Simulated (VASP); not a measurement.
Here is a VASP 6.6.1 calculation.

Contents of INCAR:

```
PREC = Accurate ; ENCUT = 520
EDIFF = 1E-6 ; ISMEAR = -1
SIGMA = 0.24 ; LREAL = Auto
LASPH = True ; NELM = 60
ALGO = Normal ; ISIF = 2
LWAVE = False ; LCHARG = True
GGA = PE ; IVDW = 12
LELF = True ; LVHAR = True
NBANDS = 118
```

The input KPOINTS:

```
regular mesh
0
Gamma
  2 2 2
```

File POSCAR:

```
V
1.0
    6.0400000000      0.0000000000      0.0000000000
    0.0000000000      6.0400000000      0.0000000000
    0.0000000000      0.0000000000      6.0400000000
V
16
Direct
   -0.0203807947      0.0181953642     -0.0262251656
    0.4963907285      0.0072019868     -0.0418211921
   -0.0346357616      0.5045198675     -0.0504470199
   -0.0149337748      0.0158278146      0.4914238411
    0.2241556291      0.2522350993      0.2420198675
    0.4618543046      0.5170198675     -0.0347185430
    0.4712086093      0.0081291391      0.4261754967
    0.7382119205      0.2488907285      0.2308112583
   -0.0787748344      0.4871854305      0.4823675497
    0.2103476821      0.7443708609      0.2161920530
    0.2290066225      0.2681456954      0.7333940397
    0.4747682119      0.4953807947      0.4538907285
    0.6906953642      0.7594039735      0.2029635762
    0.6823675497      0.2765562914      0.7270695364
    0.2034105960      0.7608278146      0.6974668874
    0.7022682119      0.8021357616      0.7075000000
```

Potentials or basis: VASP PAW PBE potentials, release 64 (V_sv).

The run is started by

```bash
$ cat potpaw_PBE.64/V_sv/POTCAR > POTCAR
$ mpirun -np 1 vasp_std > vasp.out
```

Question: Estimate the pressure.

Answer: -7.7 GPa.

Question: Predict the largest force.

Answer: 2.229 eV/Å.

Question: What does it give for the dispersion energy per atom?

Answer: -0.664 eV.

Forces in eV/Å, atoms in the order of the input:
```
V   -0.035 -0.358 -0.111
V   -1.824  0.350  0.591
V   -0.263  0.547  1.064
V   -0.789 -0.172 -0.953
V   -0.377  0.238 -1.247
V   -0.332  0.087  0.061
V   -0.522 -0.140  1.959
V   -0.614  0.360 -1.054
V    1.763  1.350 -0.195
V   -0.102  0.067 -0.274
V   -0.507 -0.314 -0.568
V   -1.116  0.962  0.279
V    1.814 -0.369  0.106
V    1.883 -0.660 -0.200
V    0.430 -0.130  0.662
V    0.590 -1.817 -0.121
```

Caveat: the k points lie up to 0.52 Å⁻¹ apart, too coarse for converged energies and pressures of a metal; forces of over 1 eV/Å act on the atoms, so gaps and moduli don't describe the material at rest.

Time and hardware: the PBE+D3(BJ) single point behind this (16 atoms in its input) took 8.1 min (wall time) on one MPI rank of Intel Xeon 6975P-C (Granite Rapids). The host was shared, so the time is rough.
